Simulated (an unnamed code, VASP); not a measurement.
SiC: VASP beside the unnamed code

The input INCAR:

```
SYSTEM = SiC
ALGO = Normal
EDIFF = 1E-6
ENCUT = 1300
GGA = VW
GGA_COMPAT = .FALSE.
ISIF = 2
ISMEAR = -1
LASPH = .TRUE.
LCHARG = .TRUE.
LELF = .TRUE.
LREAL = .FALSE.
LVHAR = .TRUE.
LWAVE = .FALSE.
NBANDS = 26
NELM = 120
PREC = Accurate
SIGMA = 0.05
```

The input KPOINTS:

```
k-points
0
G
  10 10 3
  0 0 0
```

File POSCAR:

```
SiC
1.0
    3.0756941497      0.0000000000      0.0000000000
   -1.5378470748      2.6636292679      0.0000000000
    0.0000000000      0.0000000000     10.0706464800
Si C
4 4
Direct
    0.0000000000      0.0000000000      0.1878943800
    0.0000000000      0.0000000000      0.6878943800
    0.3333333333      0.6666666667      0.4378419800
    0.6666666667      0.3333333333      0.9378419800
    0.0000000000      0.0000000000      0.0004600500
    0.0000000000      0.0000000000      0.5004600500
    0.3333333333      0.6666666667      0.2498025900
    0.6666666667      0.3333333333      0.7498025900
```

File input.yaml:

```yaml
crystal:
  lattice:
    - [3.0756941497, 0.0, 0.0]
    - [-1.5378470748, 2.6636292679, 0.0]
    - [0.0, 0.0, 10.07064648]
  atoms:
    - { symbol: Si, position: [0.0, 0.0, 0.18789438] }
    - { symbol: Si, position: [0.0, 0.0, 0.68789438] }
    - { symbol: Si, position: [0.3333333333, 0.6666666667, 0.43784198] }
    - { symbol: Si, position: [0.6666666667, 0.3333333333, 0.93784198] }
    - { symbol: C, position: [0.0, 0.0, 0.00046005] }
    - { symbol: C, position: [0.0, 0.0, 0.50046005] }
    - { symbol: C, position: [0.3333333333, 0.6666666667, 0.24980259] }
    - { symbol: C, position: [0.6666666667, 0.3333333333, 0.74980259] }
hamiltonian:
  xc: { exchange: slater, correlation: vwn5 }
  pseudopotentials: { kind: paw }
kpoints:
  mp_grid: { grid: [10, 10, 3] }
scf:
  occupations: { method: fermi_dirac, width: 0.05 }
output:
  forces: true
  stress: true
  eigenvalues: true
```

Alike in both runs: task single point; functional SVWN5; k mesh 10 × 10 × 3; occupations fermi-dirac, width 0.05 eV; no spin polarisation.

|  | VASP | unnamed code |
| --- | --- | --- |
| version | VASP 6.6.1 | unnamed code |
| potentials or method | VASP PAW PBE potentials, release 64 (Si, C_h) | unnamed-code PAW |
| plane-wave cutoff (eV) | 1300 | 420 |
| valence electrons in the cell | 32 | 32 |

|  | VASP | unnamed code | unnamed code less VASP |
| --- | --- | --- | --- |
| gap on the k mesh at the Fermi level (eV) | 2.18 | 2.18 | +0.002 |
| least direct gap on the mesh (eV) | 3.31 | 3.30 | -0.007 |
| pressure (GPa) | -2.8 | -4.0 | -1.17 |

VASP's potentials were made for PBE, not for SVWN5. The functional is the same, so the differences come from potentials, cutoffs and numerics.

Noted on the unnamed code's run: odd divisions of the mesh miss points on the zone boundary, where band edges often lie, so the gap on the mesh can be too wide.

Run times:

|  | VASP | unnamed code |
| --- | --- | --- |
| wall time | not given | 2.5 s |
| run on | 1 core | 2 threads |
| processor | Intel Xeon Platinum 8259CL (Skylake/Cascade Lake) | Arm Neoverse V1 |
| launch command | `mpirun -np 1 vasp_std > vasp.out` | `dft run input.yaml --threads 2 --pin off --max-ram 5120MiB --backend cpu --events-out ev --progress --plain --runs-dir out` |

Each time is that of a single run on a shared host, so it is rough. A run may also have computed things that aren't shown. The unnamed code was a development build.
